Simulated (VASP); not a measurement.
# Ir (Fm-3m) in VASP: further runs

Ir is run at these levels: r2SCAN; tasks: single point, relaxation of cell and atoms.

All numbers are computed with VASP 6.6.1; they aren't measurements. Logs are shortened: lines on timing, memory, paths and dates and some standing lists are left out, and cuts for length are marked.

## (1) The cell of the first run

The structure is cubic, space group Fm-3m (No. 225). The conventional cell has a = 3.849 Å, b = 3.849 Å, c = 3.849 Å, α = 90.00°, β = 90.00°, γ = 90.00°. Ir (site symmetry m-3m) has 12 Ir at 2.72 Å within 3.6 Å.

## (2) Single point, r2SCAN

File POSCAR:

```
Ir
1.0
    0.0000000000      1.9247066641      1.9247066641
    1.9247066641      0.0000000000      1.9247066641
    1.9247066641      1.9247066641      0.0000000000
Ir
1
Direct
    0.0000000000      0.0000000000      0.0000000000
```

File INCAR.step1:

```
SYSTEM = Ir
ALGO     = Normal         ! electronic algorithm
EDIFF    = 1E-4           ! SCF threshold, eV
ENCUT    = 520            ! plane-wave cutoff, eV
GGA      = PE             ! functional
ISMEAR   = 0              ! smearing method
LASPH    = .TRUE.         ! aspherical terms in the spheres
LCHARG   = .FALSE.        ! write CHGCAR
LREAL    = .FALSE.        ! projectors in reciprocal space
LWAVE    = .TRUE.         ! write WAVECAR
NBANDS   = 10             ! bands
NELM     = 60             ! most SCF steps
PREC     = Accurate       ! precision mode
SIGMA    = 0.1            ! smearing width, eV
```

File INCAR.step2:

```
SYSTEM = Ir
ALGO     = Normal         ! electronic algorithm
EDIFF    = 1E-7           ! SCF threshold, eV
ENCUT    = 520            ! plane-wave cutoff, eV
ISIF     = 2              ! what is computed and relaxed
ISMEAR   = 0              ! smearing method
ISTART   = 1            
LASPH    = .TRUE.         ! aspherical terms in the spheres
LCHARG   = .TRUE.         ! write CHGCAR
LELF     = .TRUE.         ! ELF
LMIXTAU  = .TRUE.       
LREAL    = .FALSE.        ! projectors in reciprocal space
LVHAR    = .TRUE.       
LWAVE    = .FALSE.        ! write WAVECAR
METAGGA  = R2SCAN         ! meta-GGA
NBANDS   = 10             ! bands
NELM     = 60             ! most SCF steps
PREC     = Accurate       ! precision mode
SIGMA    = 0.1            ! smearing width, eV
```

File KPOINTS:

```
k-points
0
G
  8 8 8
  0 0 0
```

Potentials or basis: VASP PAW PBE potentials, release 64 (Ir).

Launch:

```bash
> cat potpaw_PBE.64/Ir/POTCAR > POTCAR
> cp INCAR.step1 INCAR
> mpirun -np 1 vasp_std > vasp.out
> cp INCAR.step2 INCAR
> mpirun -np 1 vasp_std > vasp.out
```

OUTCAR:

```text
SYSTEM = Ir
   EDIFF = 1E-7
   ENCUT = 520
   ISIF = 2
   ISMEAR = 0
   ISTART = 1
   LASPH = .TRUE.
   LREAL = .FALSE.
   METAGGA = R2SCAN
   NELM = 60
   PREC = Accurate

 ion  position               nearest neighbor table
   1  0.000  0.000  0.000-

  LATTYP: Found a face centered cubic cell.
 ALAT       =     3.8494133282

  Lattice vectors:

 A1 = (   0.0000000000,   1.9247066641,   1.9247066641)
 A2 = (   1.9247066641,   0.0000000000,   1.9247066641)
 A3 = (   1.9247066641,   1.9247066641,   0.0000000000)

Analysis of symmetry for initial positions (statically):
=====================================================================
 Subroutine PRICEL returns:
 Original cell was already a primitive cell.

 Routine SETGRP: Setting up the symmetry group for a
 face centered cubic supercell.

 Subroutine GETGRP returns: Found 48 space group operations
 (whereof 48 operations were pure point group operations)
 out of a pool of 48 trial point group operations.

The static configuration has the point symmetry O_h .

Analysis of symmetry for dynamics (positions and initial velocities):
=====================================================================
 Subroutine PRICEL returns:
 Original cell was already a primitive cell.

 Routine SETGRP: Setting up the symmetry group for a
 face centered cubic supercell.

 Subroutine GETGRP returns: Found 48 space group operations
 (whereof 48 operations were pure point group operations)
 out of a pool of 48 trial point group operations.

The dynamic configuration has the point symmetry O_h .

 Subroutine INISYM returns: Found 48 space group operations
 (whereof 48 operations are pure point group operations),
 and found     1 'primitive' translations

----------------------------------------------------------------------------------------

                                     Primitive cell

  volume of cell :      14.2601

  direct lattice vectors                    reciprocal lattice vectors
     0.000000000  1.924706664  1.924706664    -0.259779846  0.259779846  0.259779846
     1.924706664  0.000000000  1.924706664     0.259779846 -0.259779846  0.259779846
     1.924706664  1.924706664  0.000000000     0.259779846  0.259779846 -0.259779846

  length of vectors
     2.721946268  2.721946268  2.721946268     0.449951891  0.449951891  0.449951891

  position of ions in fractional coordinates (direct lattice)
     0.000000000  0.000000000  0.000000000

  ion indices of the primitive-cell ions
   primitive index   ion index
                 1           1

----------------------------------------------------------------------------------------

 KPOINTS: k-points

Automatic generation of k-mesh.
 Grid dimensions read from file:
 generate k-points for:    8    8    8

 Generating k-lattice:

  Cartesian coordinates                     Fractional coordinates (reciprocal lattice)
    -0.032472481  0.032472481  0.032472481     0.125000000  0.000000000  0.000000000
     0.032472481 -0.032472481  0.032472481     0.000000000  0.125000000  0.000000000
     0.032472481  0.032472481 -0.032472481     0.000000000  0.000000000  0.125000000

  Length of vectors
     0.056243986  0.056243986  0.056243986

  Shift w.r.t. Gamma in fractional coordinates (k-lattice)
     0.000000000  0.000000000  0.000000000

 Subroutine IBZKPT returns following result:
 ===========================================

 Found     29 irreducible k-points:

 Following reciprocal coordinates:
            Coordinates               Weight
  0.000000  0.000000  0.000000      1.000000
  0.125000  0.000000  0.000000      8.000000
  0.250000  0.000000  0.000000      8.000000
  0.375000  0.000000  0.000000      8.000000
  0.500000  0.000000  0.000000      4.000000
  0.125000  0.125000  0.000000      6.000000
[... 16 lines left out ...]
  0.500000  0.250000  0.125000     48.000000
 -0.375000  0.250000  0.125000     24.000000
 [... further k-points ...]
   k-points           NKPTS =     29   k-points in BZ     NKDIM =     29   number of bands    NBANDS=     10
   number of dos      NEDOS =    301   number of ions     NIONS =      1
   total plane-waves  NPLWV =   8000
   dimension x,y,z NGX =    20 NGY =   20 NGZ =   20
   dimension x,y,z NGXF=    40 NGYF=   40 NGZF=   40
   ions per type =               1
   NGX,Y,Z   is equivalent  to a cutoff of  12.22, 12.22, 12.22 a.u.
   NGXF,Y,Z  is equivalent  to a cutoff of  24.43, 24.43, 24.43 a.u.
 SYSTEM =  Ir
   PREC   = accura    normal or accurate (medium, high low for compatibility)
   ISTART =      1    job   : 0-new  1-cont  2-samecut
   ICHARG =      0    charge: 1-file 2-atom 10-const
   ISPIN  =      1    spin polarized calculation?
   LNONCOLLINEAR =      F non collinear calculations
   LSORBIT =      F    spin-orbit coupling
   LASPH  =      T    aspherical Exc in radial PAW
   ENCUT  =  520.0 eV  38.22 Ry    6.18 a.u.   5.06  5.06  5.06*2*pi/ulx,y,z
   NELM   =     60;   NELMIN=  2; NELMDL=  0     # of ELM steps
   EDIFF  = 0.1E-06   stopping-criterion for ELM
   LREAL  =      F    real-space projection
   EDIFFG = 0.1E-05   stopping-criterion for IOM
   NSW    =      0    number of steps for IOM
   IBRION =     -1    ionic relax: 0-MD 1-quasi-New 2-CG
   NFREE  =      0    steps in history (QN), initial steepest desc. (CG)
   ISIF   =      2    stress and relaxation
   ISYM   =      2    0-nonsym 1-usesym 2-fastsym
   POTIM  = 0.5000    time-step for ionic-motion
   TEBEG  =    0.0;   TEEND  =   0.0 temperature during run
   PSTRESS=    0.0 pullay stress
   NELECT =       9.0000    total number of electrons
   NUPDOWN=      -1.0000    fix difference up-down
   EMIN   =  10.00;   EMAX   =-10.00  energy-range for DOS
   EFERMI =   0.00;   METHOD = LEGACY
   ISMEAR =     0;   SIGMA  =   0.10  broadening in eV -4-tet -1-fermi 0-gaus
   EFERMI_NEDOS =   21; number of points for ismear=-14 and -15
   IALGO  =     38    algorithm
   IMIX   =      4    mixing-type and parameters
     AMIX     =   0.40;   BMIX     =  1.00
     AMIX_MAG =   1.60;   BMIX_MAG =  1.00
  volume/ion in A,a.u.               =      14.26        96.23
  Fermi-wavevector in a.u.,A,eV,Ry     =   1.404261  2.653668 26.829988  1.971949
  Thomas-Fermi vector in A             =   2.526840
   LORBIT       =      0    0 simple, 1 ext, 2 COOP (PROOUT), +10 PAW based schemes
   METAGGA = R2SCAN    functional components
   LHFCALC =     F    Hartree Fock is set to
   AEXX    =    0.0000 exact exchange contribution
   IVDW    =     0    specifies the selected vdW correction
   LEPSILON=     F    determine dielectric tensor
   LRPA    =     F    only Hartree local field effects (RPA)
 non-spin polarized calculation
 Gauss-broadening in eV      SIGMA  =   0.10
  energy-cutoff  :      520.00
  volume of cell :       14.26
 maximum number of plane-waves:       392
   NGX = 11   NGY = 11   NGZ = 11

 number of electron       9.0000000 magnetization

 Free energy of the ion-electron system (eV)
  ---------------------------------------------------
  ext. energy  EPLUGINS =         0.00000000
  ---------------------------------------------------
  free energy    TOTEN  =       -52.29928500 eV

  energy without entropy =      -52.29250310  energy(sigma->0) =      -52.29589405

 E-fermi :  10.1169     XC(G=0): -15.2702

 val. band max:       10.0639449772   @ k =  -0.3750   0.1250   0.0000
 cond. band min:      10.1511830153   @ k =  -0.3750   0.2500   0.0000
 fundamental gap:      0.0872380382
 Fermi energy:        10.1168729447

 k-point     1 :       0.0000    0.0000    0.0000
  band No.  band energies     occupation
      1      -1.4012      2.00000
      2       6.0970      2.00000
      3       6.0970      2.00000
      4       6.0970      2.00000
      5       8.7647      2.00000
      6       8.7647      2.00000
      7      25.1377      0.00000
      8      30.9737      0.00000
      9      30.9737      0.00000
     10      30.9737      0.00000

 k-point     2 :       0.1250    0.0000    0.0000
  band No.  band energies     occupation
      1      -0.7048      2.00000
      2       5.7637      2.00000
      3       6.3679      2.00000
      4       6.3679      2.00000
      5       8.6228      2.00000
      6       8.6228      2.00000
      7      26.2606      0.00000
      8      28.3418      0.00000
      9      32.0980      0.00000
     10      32.0980      0.00000

 k-point     3 :       0.2500    0.0000    0.0000
  band No.  band energies     occupation
      1       0.8852      2.00000
      2       5.5661      2.00000
      3       6.5275      2.00000
      4       6.5275      2.00000
      5       8.9858      2.00000
      6       8.9858      2.00000
      7      24.6226      0.00000
      8      27.5615      0.00000
      9      34.7650      0.00000
     10      34.7650      0.00000

 k-point     4 :       0.3750    0.0000    0.0000
  band No.  band energies     occupation
      1       1.6914      2.00000
      2       6.1450      2.00000
      3       6.1450      2.00000
      4       7.3464      2.00000
      5      10.2504      0.05897
      6      10.2504      0.05897
      7      20.4417      0.00000
      8      25.6817      0.00000
      9      32.4808      0.00000
     10      32.4808      0.00000

 k-point     5 :       0.5000    0.0000    0.0000
  band No.  band energies     occupation
      1       1.7123      2.00000
      2       5.9394      2.00000
      3       5.9394      2.00000
      4       9.3614      2.00000
      5      10.9659      0.00000
      6      10.9659      0.00000
      7      17.6250      0.00000
      8      24.7829      0.00000
      9      30.7914      0.00000
     10      30.7914      0.00000

 k-point     6 :       0.1250    0.1250    0.0000
  band No.  band energies     occupation
      1      -0.4667      2.00000
      2       5.4193      2.00000
      3       6.6327      2.00000
      4       6.6327      2.00000
      5       8.0029      2.00000
      6       9.0384      2.00000
      7      26.7095      0.00000
      8      29.4071      0.00000
      9      31.1351      0.00000
     10      31.1351      0.00000
[... 183 lines left out ...]
 k-point    21 :       0.5000    0.5000    0.0000
  band No.  band energies     occupation
      1       1.9271      2.00000
      2       2.5056      2.00000
      3      10.8665      0.00000
      4      11.5966      0.00000
      5      11.5966      0.00000
      6      11.8160      0.00000
      7      21.0041      0.00000
      8      22.3329      0.00000
      9      22.3329      0.00000
     10      32.3447      0.00000

 k-point    22 :       0.3750    0.2500    0.1250
  band No.  band energies     occupation
      1       2.3358      2.00000
      2       4.3787      2.00000
      3       5.9621      2.00000
      4       8.1669      2.00000
      5       8.1770      2.00000
      6      10.8487      0.00000
      7      25.0996      0.00000
      8      27.6613      0.00000
      9      29.5538      0.00000
     10      31.6438      0.00000

 k-point    23 :       0.5000    0.2500    0.1250
  band No.  band energies     occupation
      1       3.2226      2.00000
      2       4.9253      2.00000
      3       5.3364      2.00000
      4       7.7084      2.00000
      5       9.9093      1.99668
      6      13.0222      0.00000
      7      20.7810      0.00000
      8      26.1514      0.00000
      9      27.6955      0.00000
     10      32.4427      0.00000

 k-point    24 :      -0.3750    0.2500    0.1250
  band No.  band energies     occupation
      1       3.2394      2.00000
      2       4.6734      2.00000
      3       6.3619      2.00000
      4       7.3760      2.00000
      5      10.6589      0.00000
      6      15.4273      0.00000
      7      17.0422      0.00000
      8      26.5518      0.00000
      9      26.5712      0.00000
     10      30.8217      0.00000

 [... further k-points ...]
[... 5 lines left out ...]
  --------------------------------------------------------------------------------------
  -------------------------------------------------------------------------------------
  Total        0.2072638      0.2072638      0.2072638     -0.0000000      0.0000000     -0.0000000
  in kB       23.2868300     23.2868300     23.2868300     -0.0000000      0.0000000     -0.0000000
  external PRESSURE =      23.2868300 kB  Pullay stress =       0.0000000 kB

 VOLUME and BASIS-vectors are now :
 -----------------------------------------------------------------------------
  energy-cutoff  :      520.00
  volume of cell :       14.26
      direct lattice vectors                 reciprocal lattice vectors
     0.000000000  1.924706664  1.924706664    -0.259779846  0.259779846  0.259779846
     1.924706664  0.000000000  1.924706664     0.259779846 -0.259779846  0.259779846
     1.924706664  1.924706664  0.000000000     0.259779846  0.259779846 -0.259779846

 POSITION                                       TOTAL-FORCE (eV/Angst)
 -----------------------------------------------------------------------------------
      0.00000      0.00000      0.00000         0.000000     -0.000000      0.000000
 -----------------------------------------------------------------------------------
    total drift:                               -0.000000     -0.000000     -0.000000

  FREE ENERGIE OF THE ION-ELECTRON SYSTEM (eV)
  ---------------------------------------------------
  free  energy   TOTEN  =       -52.2992849989 eV

  energy  without entropy=      -52.2925031005  energy(sigma->0) =      -52.29589405
```

Wall time 15 s (1 thread of AMD EPYC 7R13 (Zen 3), shared host); peak memory 0.1 GiB.

What came out:

```
Free energy : -52.2993 eV
Pressure    : 2.3 GPa
```

Levels at points of the mesh, in eV from the Fermi level:
```csv
k point,band 2,band 3,band 4,band 5,band 6,band 7
"(0.00, 0.00, 0.00)",-4.02,-4.02,-4.02,-1.35,-1.35,15.02
"(0.50, 0.00, 0.00)",-4.18,-4.18,-0.76,0.85,0.85,7.51
"(0.50, 0.50, 0.00)",-7.61,0.75,1.48,1.48,1.70,10.89
```

Caveat: the PAW data sets were made with another functional, which shifts forces and pressure a little; spin-orbit coupling is left out, which moves the levels of the heavy elements.

(Part 1 of 2 ends here.)
